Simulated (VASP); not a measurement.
# Rb (Pm-3m) in VASP: single point with PBEsol

Aim: the single point of Rb with PBEsol.

All numbers are computed with VASP 6.6.1; they aren't measurements. Logs are shortened: lines on timing, memory, paths and dates and some standing lists are left out, and cuts for length are marked.

## (1) The cell of the first run

It takes space group Pm-3m (No. 221, cubic). The conventional cell has a = 4.533 Å, b = 4.533 Å, c = 4.533 Å, α = 90.00°, β = 90.00°, γ = 90.00°.

This isn't the form of Rb at room conditions, which is bcc.

## (2) Single point, PBEsol

The input, INCAR:

```
SYSTEM = Rb
PREC = Accurate
ENCUT = 500
EDIFF = 1E-6
ISMEAR = -1
SIGMA = 0.05
LREAL = .False.
LASPH = .True.
NELM = 120
ALGO = Normal
ISIF = 2
LWAVE = .False.
LCHARG = .True.
GGA = PS
LELF = .True.
LVHAR = .True.
NBANDS = 10
GGA_COMPAT = .False.
```

The input, KPOINTS:

```
regular mesh
0
Gamma
  10 10 10
  0 0 0
```

The input, POSCAR:

```
Rb
1.0
    4.5329886500      0.0000000000      0.0000000000
    0.0000000000      4.5329886500      0.0000000000
    0.0000000000      0.0000000000      4.5329886500
Rb
1
Direct
    0.0000000000      0.0000000000      0.0000000000
```

Potentials or basis: VASP PAW PBE potentials, release 64 (Rb_sv).

Run with:

```console
cat potpaw_PBE.64/Rb_sv/POTCAR > POTCAR
mpirun -np 1 vasp_std > vasp.out
```

OUTCAR:

```text
SYSTEM = Rb
   PREC = Accurate
   ENCUT = 500
   EDIFF = 1E-6
   ISMEAR = -1
   LREAL = .False.
   LASPH = .True.
   NELM = 120
   ISIF = 2
   GGA = PS

 ion  position               nearest neighbor table
   1  0.000  0.000  0.000-

  LATTYP: Found a simple cubic cell.
 ALAT       =     4.5329886500

  Lattice vectors:

 A1 = (   4.5329886500,   0.0000000000,   0.0000000000)
 A2 = (   0.0000000000,   4.5329886500,   0.0000000000)
 A3 = (   0.0000000000,   0.0000000000,   4.5329886500)

Analysis of symmetry for initial positions (statically):
=====================================================================
 Subroutine PRICEL returns:
 Original cell was already a primitive cell.

 Routine SETGRP: Setting up the symmetry group for a
 simple cubic supercell.

 Subroutine GETGRP returns: Found 48 space group operations
 (whereof 48 operations were pure point group operations)
 out of a pool of 48 trial point group operations.

The static configuration has the point symmetry O_h .

Analysis of symmetry for dynamics (positions and initial velocities):
=====================================================================
 Subroutine PRICEL returns:
 Original cell was already a primitive cell.

 Routine SETGRP: Setting up the symmetry group for a
 simple cubic supercell.

 Subroutine GETGRP returns: Found 48 space group operations
 (whereof 48 operations were pure point group operations)
 out of a pool of 48 trial point group operations.

The dynamic configuration has the point symmetry O_h .

 Subroutine INISYM returns: Found 48 space group operations
 (whereof 48 operations are pure point group operations),
 and found     1 'primitive' translations

----------------------------------------------------------------------------------------

                                     Primitive cell

  volume of cell :      93.1438

  direct lattice vectors                    reciprocal lattice vectors
     4.532988650  0.000000000  0.000000000     0.220605009  0.000000000  0.000000000
     0.000000000  4.532988650  0.000000000     0.000000000  0.220605009  0.000000000
     0.000000000  0.000000000  4.532988650     0.000000000  0.000000000  0.220605009

  length of vectors
[... 80 lines left out ...]
   EDIFF  = 0.1E-05   stopping-criterion for ELM
   LREAL  =      F    real-space projection
   EDIFFG = 0.1E-04   stopping-criterion for IOM
   NSW    =      0    number of steps for IOM
   IBRION =     -1    ionic relax: 0-MD 1-quasi-New 2-CG
   NFREE  =      0    steps in history (QN), initial steepest desc. (CG)
   ISIF   =      2    stress and relaxation
   ISYM   =      2    0-nonsym 1-usesym 2-fastsym
   POTIM  = 0.5000    time-step for ionic-motion
   TEBEG  =    0.0;   TEEND  =   0.0 temperature during run
   PSTRESS=    0.0 pullay stress
   NELECT =       9.0000    total number of electrons
   NUPDOWN=      -1.0000    fix difference up-down
   EMIN   =  10.00;   EMAX   =-10.00  energy-range for DOS
   EFERMI =   0.00;   METHOD = LEGACY
   ISMEAR =    -1;   SIGMA  =   0.05  broadening in eV -4-tet -1-fermi 0-gaus
   EFERMI_NEDOS =   21; number of points for ismear=-14 and -15
   IALGO  =     38    algorithm
   IMIX   =      4    mixing-type and parameters
     AMIX     =   0.40;   BMIX     =  1.00
     AMIX_MAG =   1.60;   BMIX_MAG =  1.00
  volume/ion in A,a.u.               =      93.14       628.57
  Fermi-wavevector in a.u.,A,eV,Ry     =   0.751227  1.419613  7.678334  0.564342
  Thomas-Fermi vector in A             =   1.848159
   LORBIT       =      0    0 simple, 1 ext, 2 COOP (PROOUT), +10 PAW based schemes
   GGA     = PS    functional components
   LHFCALC =     F    Hartree Fock is set to
   AEXX    =    0.0000 exact exchange contribution
   IVDW    =     0    specifies the selected vdW correction
   LEPSILON=     F    determine dielectric tensor
   LRPA    =     F    only Hartree local field effects (RPA)
 non-spin polarized calculation
  energy-cutoff  :      500.00
  volume of cell :       93.14
 maximum number of plane-waves:      2393
 NGX is ok and might be reduce to    36

 number of electron       9.0000000 magnetization

 Free energy of the ion-electron system (eV)
  ---------------------------------------------------
  ext. energy  EPLUGINS =         0.00000000
  ---------------------------------------------------
  free energy    TOTEN  =        -0.93030172 eV

  energy without entropy =       -0.92341789  energy(sigma->0) =       -0.92685980

 E-fermi :  -0.0671     XC(G=0):  -5.4551

 val. band max:       -0.0720060205   @ k =   0.4000   0.2000   0.2000
 cond. band min:      -0.0388630205   @ k =   0.5000   0.1000   0.1000
 fundamental gap:      0.0331429999
 Fermi energy:        -0.0670504551

 k-point     1 :       0.0000    0.0000    0.0000
  band No.  band energies     occupation
      1     -29.0991      2.00000
      2     -13.1278      2.00000
      3     -13.1278      2.00000
      4     -13.1278      2.00000
      5      -2.0304      2.00000
      6       2.2396      0.00000
      7       2.2396      0.00000
      8       5.8110      0.00000
      9       5.8111      0.00000
     10       5.8115      0.00000
[... 287 lines left out ...]
 k-point    24 :       0.3000    0.1000    0.1000
  band No.  band energies     occupation
      1     -29.0944      2.00000
      2     -13.2193      2.00000
      3     -13.1327      2.00000
      4     -13.1314      2.00000
      5      -1.0739      2.00000
      6       1.5620      0.00000
      7       2.5821      0.00000
      8       3.9929      0.00000
      9       4.1278      0.00000
     10       5.3873      0.00000

 [... further k-points ...]

------------------------ aborting loop because EDIFF is reached ----------------------------------------

  FORCE on cell =-STRESS in cart. coord.  units (eV):
  Direction    XX          YY          ZZ          XY          YZ          ZX
  --------------------------------------------------------------------------------------
  -------------------------------------------------------------------------------------
  Total        0.0019427      0.0019427      0.0019427      0.0000000      0.0000000      0.0000000
  in kB        0.0334174      0.0334174      0.0334174      0.0000000      0.0000000      0.0000000
  external PRESSURE =       0.0334174 kB  Pullay stress =       0.0000000 kB

 VOLUME and BASIS-vectors are now :
 -----------------------------------------------------------------------------
  energy-cutoff  :      500.00
  volume of cell :       93.14
      direct lattice vectors                 reciprocal lattice vectors
     4.532988650  0.000000000  0.000000000     0.220605009  0.000000000  0.000000000
     0.000000000  4.532988650  0.000000000     0.000000000  0.220605009  0.000000000
     0.000000000  0.000000000  4.532988650     0.000000000  0.000000000  0.220605009

 POSITION                                       TOTAL-FORCE (eV/Angst)
 -----------------------------------------------------------------------------------
      0.00000      0.00000      0.00000         0.000000      0.000000      0.000000
 -----------------------------------------------------------------------------------
    total drift:                                0.000000      0.000000     -0.000000

  FREE ENERGIE OF THE ION-ELECTRON SYSTEM (eV)
  ---------------------------------------------------
  free  energy   TOTEN  =        -0.9303017210 eV

  energy  without entropy=       -0.9234178872  energy(sigma->0) =       -0.92685980
```

Run time: 46 s. Hardware: 1 thread of Intel Xeon 8481C, shared host; peak memory 0.22 GiB.

What came out:

- Free energy: -0.9303 eV
- Pressure: 0.0 GPa
- Band gap on the k mesh: zero (an odd number of electrons rules out a gap without spin polarisation)

Caveat: the PAW data sets were made with another functional, which shifts forces and pressure a little.

The gap in the log of VASP goes by the Fermi energy; the results here count the filled bands.